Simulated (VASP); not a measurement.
# TiN (Fm-3m) in VASP: single point with PBEsol

Aim: the single point of TiN with PBEsol.

Everything below comes from runs of VASP 6.6.1. Logs are shortened: lines on timing, memory, paths and dates and some standing lists are left out, and cuts for length are marked.

**1. The cell of the first run**

Symmetry: Fm-3m, No. 225, cubic system. Conventional cell: a = 4.204 Å, b = 4.204 Å, c = 4.204 Å, α = 90.00°, β = 90.00°, γ = 90.00°. Ti (site symmetry m-3m) has 6 N at 2.10 Å within 2.8 Å. Within 2.8 Å of N (site symmetry m-3m) lie 6 Ti at 2.10 Å.

**2. Single point, PBEsol**

INCAR reads:

```
SYSTEM = TiN
PREC = Accurate ; ENCUT = 600
EDIFF = 1E-6 ; ISMEAR = 0
SIGMA = 0.1 ; LREAL = .False.
LASPH = .True. ; NELM = 120
ALGO = Normal ; ISIF = 2
LWAVE = .False. ; LCHARG = .True.
GGA = PS ; LELF = .True.
LVHAR = .True. ; NBANDS = 16
GGA_COMPAT = .False.
```

KPOINTS reads:

```
regular mesh
0
Gamma
  18 18 18
  0 0 0
```

POSCAR reads:

```
TiN
1.0
    0.0000000000      2.1019444409      2.1019444409
    2.1019444409      0.0000000000      2.1019444409
    2.1019444409      2.1019444409      0.0000000000
Ti N
1 1
Direct
    0.0000000000      0.0000000000      0.0000000000
    0.5000000000      0.5000000000      0.5000000000
```

Potentials or basis: VASP PAW PBE potentials, release 64 (Ti_sv, N).

Started as:

```
$ cat potpaw_PBE.64/Ti_sv/POTCAR potpaw_PBE.64/N/POTCAR > POTCAR
$ mpirun -np 1 vasp_std > vasp.out
```

OUTCAR:

```text
SYSTEM = TiN
   PREC = Accurate
   ENCUT = 600
   EDIFF = 1E-6
   ISMEAR = 0
   LREAL = .False.
   LASPH = .True.
   NELM = 120
   ISIF = 2
   GGA = PS

 ion  position               nearest neighbor table
   1  0.000  0.000  0.000-   2 2.10   2 2.10   2 2.10   2 2.10   2 2.10   2 2.10
   2  0.500  0.500  0.500-   1 2.10   1 2.10   1 2.10   1 2.10   1 2.10   1 2.10

  LATTYP: Found a face centered cubic cell.
 ALAT       =     4.2038888818

  Lattice vectors:

 A1 = (   0.0000000000,   2.1019444409,   2.1019444409)
 A2 = (   2.1019444409,   0.0000000000,   2.1019444409)
 A3 = (   2.1019444409,   2.1019444409,   0.0000000000)

Analysis of symmetry for initial positions (statically):
=====================================================================
 Subroutine PRICEL returns:
 Original cell was already a primitive cell.

 Routine SETGRP: Setting up the symmetry group for a
 face centered cubic supercell.

 Subroutine GETGRP returns: Found 48 space group operations
 (whereof 48 operations were pure point group operations)
 out of a pool of 48 trial point group operations.

The static configuration has the point symmetry O_h .

Analysis of symmetry for dynamics (positions and initial velocities):
=====================================================================
 Subroutine PRICEL returns:
 Original cell was already a primitive cell.

 Routine SETGRP: Setting up the symmetry group for a
 face centered cubic supercell.

 Subroutine GETGRP returns: Found 48 space group operations
 (whereof 48 operations were pure point group operations)
 out of a pool of 48 trial point group operations.

The dynamic configuration has the point symmetry O_h .

 Subroutine INISYM returns: Found 48 space group operations
 (whereof 48 operations are pure point group operations),
 and found     1 'primitive' translations

----------------------------------------------------------------------------------------

                                     Primitive cell

  volume of cell :      18.5735

  direct lattice vectors                    reciprocal lattice vectors
     0.000000000  2.101944441  2.101944441    -0.237874984  0.237874984  0.237874984
     2.101944441  0.000000000  2.101944441     0.237874984 -0.237874984  0.237874984
     2.101944441  2.101944441  0.000000000     0.237874984  0.237874984 -0.237874984

  length of vectors
     2.972598336  2.972598336  2.972598336     0.412011558  0.412011558  0.412011558

  position of ions in fractional coordinates (direct lattice)
     0.000000000  0.000000000  0.000000000
     0.500000000  0.500000000  0.500000000

  ion indices of the primitive-cell ions
   primitive index   ion index
                 1           1
                 2           2

----------------------------------------------------------------------------------------

 KPOINTS: regular mesh

Automatic generation of k-mesh.
 Grid dimensions read from file:
 generate k-points for:   18   18   18

 Generating k-lattice:

  Cartesian coordinates                     Fractional coordinates (reciprocal lattice)
    -0.013215277  0.013215277  0.013215277     0.055555556  0.000000000  0.000000000
     0.013215277 -0.013215277  0.013215277     0.000000000  0.055555556  0.000000000
     0.013215277  0.013215277 -0.013215277     0.000000000  0.000000000  0.055555556

  Length of vectors
     0.022889531  0.022889531  0.022889531

  Shift w.r.t. Gamma in fractional coordinates (k-lattice)
     0.000000000  0.000000000  0.000000000

 Subroutine IBZKPT returns following result:
 ===========================================

 Found    195 irreducible k-points:

 Following reciprocal coordinates:
            Coordinates               Weight
  0.000000  0.000000  0.000000      1.000000
  0.055556  0.000000  0.000000      8.000000
  0.111111  0.000000  0.000000      8.000000
  0.166667  0.000000  0.000000      8.000000
  0.222222  0.000000  0.000000      8.000000
  0.277778  0.000000  0.000000      8.000000
[... 16 lines left out ...]
 -0.277778  0.055556  0.000000     24.000000
 -0.222222  0.055556  0.000000     24.000000
 [... further k-points ...]
   k-points           NKPTS =    195   k-points in BZ     NKDIM =    195   number of bands    NBANDS=     16
   number of dos      NEDOS =    301   number of ions     NIONS =      2
   total plane-waves  NPLWV =  13824
   dimension x,y,z NGX =    24 NGY =   24 NGZ =   24
   dimension x,y,z NGXF=    48 NGYF=   48 NGZF=   48
   ions per type =               1   1
   NGX,Y,Z   is equivalent  to a cutoff of  13.42, 13.42, 13.42 a.u.
   NGXF,Y,Z  is equivalent  to a cutoff of  26.84, 26.84, 26.84 a.u.
 SYSTEM =  TiN
   PREC   = accura    normal or accurate (medium, high low for compatibility)
   ISTART =      0    job   : 0-new  1-cont  2-samecut
   ICHARG =      2    charge: 1-file 2-atom 10-const
   ISPIN  =      1    spin polarized calculation?
   LNONCOLLINEAR =      F non collinear calculations
   LSORBIT =      F    spin-orbit coupling
   LASPH  =      T    aspherical Exc in radial PAW
   ENCUT  =  600.0 eV  44.10 Ry    6.64 a.u.   5.94  5.94  5.94*2*pi/ulx,y,z
   NELM   =    120;   NELMIN=  2; NELMDL= -5     # of ELM steps
   EDIFF  = 0.1E-05   stopping-criterion for ELM
   LREAL  =      F    real-space projection
   EDIFFG = 0.1E-04   stopping-criterion for IOM
   NSW    =      0    number of steps for IOM
   IBRION =     -1    ionic relax: 0-MD 1-quasi-New 2-CG
   NFREE  =      0    steps in history (QN), initial steepest desc. (CG)
   ISIF   =      2    stress and relaxation
   ISYM   =      2    0-nonsym 1-usesym 2-fastsym
   POTIM  = 0.5000    time-step for ionic-motion
   TEBEG  =    0.0;   TEEND  =   0.0 temperature during run
   PSTRESS=    0.0 pullay stress
   NELECT =      17.0000    total number of electrons
   NUPDOWN=      -1.0000    fix difference up-down
   EMIN   =  10.00;   EMAX   =-10.00  energy-range for DOS
   EFERMI =   0.00;   METHOD = LEGACY
   ISMEAR =     0;   SIGMA  =   0.10  broadening in eV -4-tet -1-fermi 0-gaus
   EFERMI_NEDOS =   21; number of points for ismear=-14 and -15
   IALGO  =     38    algorithm
   IMIX   =      4    mixing-type and parameters
     AMIX     =   0.40;   BMIX     =  1.00
     AMIX_MAG =   1.60;   BMIX_MAG =  1.00
  volume/ion in A,a.u.               =       9.29        62.67
  Fermi-wavevector in a.u.,A,eV,Ry     =   1.589498  3.003715 34.375160  2.526503
  Thomas-Fermi vector in A             =   2.688338
   LORBIT       =      0    0 simple, 1 ext, 2 COOP (PROOUT), +10 PAW based schemes
   GGA     = PS    functional components
   LHFCALC =     F    Hartree Fock is set to
   AEXX    =    0.0000 exact exchange contribution
   IVDW    =     0    specifies the selected vdW correction
   LEPSILON=     F    determine dielectric tensor
   LRPA    =     F    only Hartree local field effects (RPA)
 non-spin polarized calculation
 Gauss-broadening in eV      SIGMA  =   0.10
  energy-cutoff  :      600.00
  volume of cell :       18.57
 maximum number of plane-waves:       636
   NGX = 11   NGY = 11   NGZ = 11

 number of electron      16.9999998 magnetization

 Free energy of the ion-electron system (eV)
  ---------------------------------------------------
  ext. energy  EPLUGINS =         0.00000000
  ---------------------------------------------------
  free energy    TOTEN  =       -20.78363771 eV

  energy without entropy =      -20.77962220  energy(sigma->0) =      -20.78162996

 E-fermi :  11.6750     XC(G=0): -13.3718

 val. band max:       11.6388564482   @ k =  -0.1667   0.1111   0.0000
 cond. band min:      11.6835438667   @ k =   0.4444   0.2222   0.1111
 fundamental gap:      0.0446874184
 Fermi energy:        11.6749759925

 k-point     1 :       0.0000    0.0000    0.0000
  band No.  band energies     occupation
      1     -45.8910      2.00000
      2     -21.9505      2.00000
      3     -21.9505      2.00000
      4     -21.9505      2.00000
      5      -5.5283      2.00000
      6       9.6241      2.00000
[... 8 lines left out ...]
     15      24.8145      0.00000
     16      31.7685      0.00000

 k-point     2 :       0.0556    0.0000    0.0000
  band No.  band energies     occupation
      1     -45.8877      2.00000
      2     -21.9737      2.00000
      3     -21.9524      2.00000
      4     -21.9524      2.00000
      5      -5.4642      2.00000
      6       9.2423      2.00000
[... 8 lines left out ...]
     15      24.8784      0.00000
     16      31.6698      0.00000

 k-point     3 :       0.1111    0.0000    0.0000
  band No.  band energies     occupation
      1     -45.8780      2.00000
      2     -22.0400      2.00000
      3     -21.9578      2.00000
      4     -21.9578      2.00000
      5      -5.2768      2.00000
      6       8.4341      2.00000
[... 8 lines left out ...]
     15      24.9961      0.00000
     16      31.3905      0.00000

 k-point     4 :       0.1667    0.0000    0.0000
  band No.  band energies     occupation
      1     -45.8632      2.00000
      2     -22.1402      2.00000
      3     -21.9661      2.00000
      4     -21.9661      2.00000
      5      -4.9807      2.00000
      6       7.4818      2.00000
[... 8 lines left out ...]
     15      25.0020      0.00000
     16      30.8166      0.00000

 k-point     5 :       0.2222    0.0000    0.0000
  band No.  band energies     occupation
      1     -45.8449      2.00000
      2     -22.2609      2.00000
      3     -21.9762      2.00000
      4     -21.9762      2.00000
      5      -4.5993      2.00000
      6       6.4991      2.00000
[... 8 lines left out ...]
     15      24.8406      0.00000
     16      29.9638      0.00000

 k-point     6 :       0.2778    0.0000    0.0000
  band No.  band energies     occupation
      1     -45.8254      2.00000
      2     -22.3869      2.00000
      3     -21.9869      2.00000
      4     -21.9869      2.00000
      5      -4.1635      2.00000
      6       5.5560      2.00000
[... 8 lines left out ...]
     15      24.7164      0.00000
     16      28.9597      0.00000

 k-point     7 :       0.3333    0.0000    0.0000
  band No.  band energies     occupation
      1     -45.8070      2.00000
      2     -22.5032      2.00000
      3     -21.9969      2.00000
      4     -21.9969      2.00000
      5      -3.7152      2.00000
      6       4.7099      2.00000
[... 8 lines left out ...]
     15      24.8640      0.00000
     16      27.9677      0.00000

 k-point     8 :       0.3889    0.0000    0.0000
  band No.  band energies     occupation
      1     -45.7920      2.00000
      2     -22.5964      2.00000
      3     -22.0051      2.00000
      4     -22.0051      2.00000
      5      -3.3092      2.00000
      6       4.0207      2.00000
[... 8 lines left out ...]
     15      25.2380      0.00000
     16      27.1286      0.00000

 k-point     9 :       0.4444    0.0000    0.0000
  band No.  band energies     occupation
      1     -45.7821      2.00000
      2     -22.6566      2.00000
      3     -22.0104      2.00000
      4     -22.0104      2.00000
      5      -3.0161      2.00000
      6       3.5584      2.00000
[... 8 lines left out ...]
     15      25.6029      0.00000
     16      26.5617      0.00000
[... 172 lines left out ...]
 k-point    19 :       0.5000    0.0556    0.0000
  band No.  band energies     occupation
      1     -45.7776      2.00000
      2     -22.6665      2.00000
      3     -22.0252      2.00000
      4     -22.0174      2.00000
      5      -2.9480      2.00000
      6       3.4844      2.00000
[... 8 lines left out ...]
     15      25.6360      0.00000
     16      26.3369      0.00000

 k-point    20 :      -0.4444    0.0556    0.0000
  band No.  band energies     occupation
      1     -45.7787      2.00000
      2     -22.6597      2.00000
      3     -22.0290      2.00000
      4     -22.0124      2.00000
      5      -2.9814      2.00000
      6       3.5347      2.00000
[... 8 lines left out ...]
     15      25.5765      0.00000
     16      26.3587      0.00000

 k-point    21 :      -0.3889    0.0556    0.0000
  band No.  band energies     occupation
      1     -45.7865      2.00000
      2     -22.6133      2.00000
      3     -22.0285      2.00000
      4     -22.0041      2.00000
      5      -3.2078      2.00000
      6       3.8833      2.00000
[... 8 lines left out ...]
     15      25.2903      0.00000
     16      26.7117      0.00000

 k-point    22 :      -0.3333    0.0556    0.0000
  band No.  band energies     occupation
      1     -45.7998      2.00000
      2     -22.5322      2.00000
      3     -22.0238      2.00000
      4     -21.9935      2.00000
      5      -3.5686      2.00000
      6       4.4721      2.00000
[... 8 lines left out ...]
     15      24.9239      0.00000
     16      27.3374      0.00000

 k-point    23 :      -0.2778    0.0556    0.0000
  band No.  band energies     occupation
      1     -45.8171      2.00000
      2     -22.4253      2.00000
      3     -22.0154      2.00000
      4     -21.9818      2.00000
      5      -3.9943      2.00000
      6       5.2307      2.00000
[... 8 lines left out ...]
     15      24.7129      0.00000
     16      28.1334      0.00000

 k-point    24 :      -0.2222    0.0556    0.0000
  band No.  band energies     occupation
      1     -45.8362      2.00000
      2     -22.3046      2.00000
      3     -22.0042      2.00000
      4     -21.9705      2.00000
      5      -4.4262      2.00000
      6       6.0949      2.00000
[... 8 lines left out ...]
     15      24.7869      0.00000
     16      28.9885      0.00000

 [... further k-points ...]
[... 5 lines left out ...]
  --------------------------------------------------------------------------------------
  -------------------------------------------------------------------------------------
  Total        0.0401157      0.0401157      0.0401157      0.0000000     -0.0000000      0.0000000
  in kB        3.4604352      3.4604352      3.4604352      0.0000000     -0.0000000      0.0000000
  external PRESSURE =       3.4604352 kB  Pullay stress =       0.0000000 kB

 VOLUME and BASIS-vectors are now :
 -----------------------------------------------------------------------------
  energy-cutoff  :      600.00
  volume of cell :       18.57
      direct lattice vectors                 reciprocal lattice vectors
     0.000000000  2.101944441  2.101944441    -0.237874984  0.237874984  0.237874984
     2.101944441  0.000000000  2.101944441     0.237874984 -0.237874984  0.237874984
     2.101944441  2.101944441  0.000000000     0.237874984  0.237874984 -0.237874984

 POSITION                                       TOTAL-FORCE (eV/Angst)
 -----------------------------------------------------------------------------------
      0.00000      0.00000      0.00000         0.000000     -0.000000      0.000000
      2.10194      2.10194      2.10194        -0.000000      0.000000      0.000000
 -----------------------------------------------------------------------------------
    total drift:                                0.000000     -0.000000     -0.000000

  FREE ENERGIE OF THE ION-ELECTRON SYSTEM (eV)
  ---------------------------------------------------
  free  energy   TOTEN  =       -20.7836377135 eV

  energy  without entropy=      -20.7796222040  energy(sigma->0) =      -20.78162996
```

Run time: 48 s. Hardware: 1 thread of Intel Xeon 8481C, shared host; peak memory 0.19 GiB.

Results:

```
Free energy            : -20.7836 eV
Pressure               : 0.3 GPa
Band gap on the k mesh : zero (an odd number of electrons rules out a gap without spin polarisation)
```

Levels at points of the mesh, in eV from the Fermi level:
```tsv
k point	band 6	band 7	band 8	band 9	band 10	band 11	band 12	band 13
(0.00, 0.00, 0.00)	-2.05	-2.05	-2.05	-0.65	-0.65	-0.65	0.60	0.60
(0.50, 0.00, 0.00)	-8.28	-5.63	-5.63	1.78	1.78	2.49	6.00	6.00
(0.50, 0.50, 0.00)	-5.90	-3.25	-3.25	-3.23	1.72	2.52	2.52	3.86
```

Caveat: the PAW data sets were made with another functional, which shifts forces and pressure a little; an odd number of electrons without spin polarisation forces a metal; a magnetic or distorted state may lie lower.

The gap in the log of VASP goes by the Fermi energy; the results here count the filled bands.